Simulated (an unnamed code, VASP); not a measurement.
ScAl3N4 in VASP and in the unnamed code

Contents of INCAR:

```
PREC = Accurate ; ENCUT = 600
EDIFF = 1E-6 ; ISMEAR = -1
SIGMA = 0.02 ; LREAL = F
LASPH = T ; NELM = 120
ALGO = Normal ; ISIF = 2
LWAVE = F ; LCHARG = F
GGA = PE ; NBANDS = 30
GGA_COMPAT = F
```

KPOINTS

```
regular mesh
0
Gamma
  8 8 6
```

File POSCAR:

```
ScAl3N4
1.0
    5.7806530363     -1.6025682855     -0.1012606922
    5.7806530363      1.6025682855     -0.1012606922
   -2.6216551760      0.0000000000      4.9441780172
Al N Sc
3 4 1
Direct
   -0.0026481213     -0.0026481213      0.3262818176
    0.2517596921      0.2517596921      0.9151733480
    0.5050501748      0.5050501748      0.8420330668
    0.8091702517      0.8091702517      0.1224974321
    0.0578302020      0.0578302020      0.7209936224
    0.3199270739      0.3199270739      0.6748905223
    0.5517477140      0.5517477140      0.2211639755
    0.7571630129      0.7571630129      0.4269662154
```

Input for the unnamed code:

```yaml
crystal:
  lattice:
    - [5.7806530363, -1.6025682855, -0.1012606922]
    - [5.7806530363, 1.6025682855, -0.1012606922]
    - [-2.621655176, 0.0, 4.9441780172]
  atoms:
    - { symbol: Al, position: [-0.0026481213, -0.0026481213, 0.3262818176] }
    - { symbol: Al, position: [0.2517596921, 0.2517596921, 0.915173348] }
    - { symbol: "N", position: [0.8091702517, 0.8091702517, 0.1224974321] }
    - { symbol: "N", position: [0.057830202, 0.057830202, 0.7209936224] }
    - { symbol: Al, position: [0.5050501748, 0.5050501748, 0.8420330668] }
    - { symbol: Sc, position: [0.7571630129, 0.7571630129, 0.4269662154] }
    - { symbol: "N", position: [0.3199270739, 0.3199270739, 0.6748905223] }
    - { symbol: "N", position: [0.551747714, 0.551747714, 0.2211639755] }
kpoints:
  mp_grid: { grid: [8, 8, 6] }
  band_path:
    path:
      - [[0.0, 0.0, 0.0], [-0.2750801606453, 0.2750801606453, 3.534874253639e-18]]
      - [[0.2750801606453, 0.7249198393547, -6.634887554362e-18], [0.5, 0.5, -6.634887554362e-18], [0.0, 0.0, 0.0], [0.5, 0.5, -0.5], [0.2500055356462, 0.7499944643538, -0.5]]
      - [[-0.2500055356462, 0.2500055356462, -0.5], [2.245780041245e-19, 2.245780041245e-19, -0.5], [0.0, 0.0, 0.0]]
      - [[-2.714396535666e-17, 0.5, -0.5], [0.0, 0.0, 0.0], [-5.535848168468e-17, 0.5, -3.317443777181e-18]]
    npoints: 10
hamiltonian:
  xc: pbe
scf:
  occupations: { method: fermi_dirac, width: 0.02 }
  n_extra_bands: 6
output:
  forces: true
  stress: true
  eigenvalues: true
  write_density: true
  write_potential: true
  elf: true
  volumetric_format: npy
```

Alike in both runs: task single point; functional PBE; k mesh 8 × 8 × 6; occupations fermi-dirac, width 0.02 eV; no spin polarisation.

|  | VASP | unnamed code |
| --- | --- | --- |
| version | VASP 6.6.1 | unnamed code |
| potentials or method | VASP PAW PBE potentials, release 64 (Al, N, Sc_sv) | plane waves, PAW |
| plane-wave cutoff (eV) | 600 | 420 |
| valence electrons in the cell | 40 | 40 |

|  | VASP | unnamed code | unnamed code less VASP |
| --- | --- | --- | --- |
| gap on the k mesh at the Fermi level (eV) | 3.70 | 3.70 | -0.008 |
| pressure (GPa) | 3.6 | 3.6 | +0.02 |
| rms of the force components (eV/Å) | 0.031 | 0.045 | +0.0131 |

With one functional, cell and mesh, what is left measures potentials, basis and numerics.

Time and hardware:

|  | VASP | unnamed code |
| --- | --- | --- |
| wall time | not given | 9.4 s |
| run on | 1 core | 4 threads |
| processor | virtual AMD Turin | Arm Neoverse V2 |
| launch command | `mpirun -np 1 vasp_std > vasp.out` | `dft run input.yaml --threads 4 --pin off --max-ram 6451MiB --backend cpu --events-out ev --progress --plain --runs-dir out` |

Each time is that of a single run on a shared host, so it is rough. A run may also have computed things that aren't shown. The unnamed code was a development build.
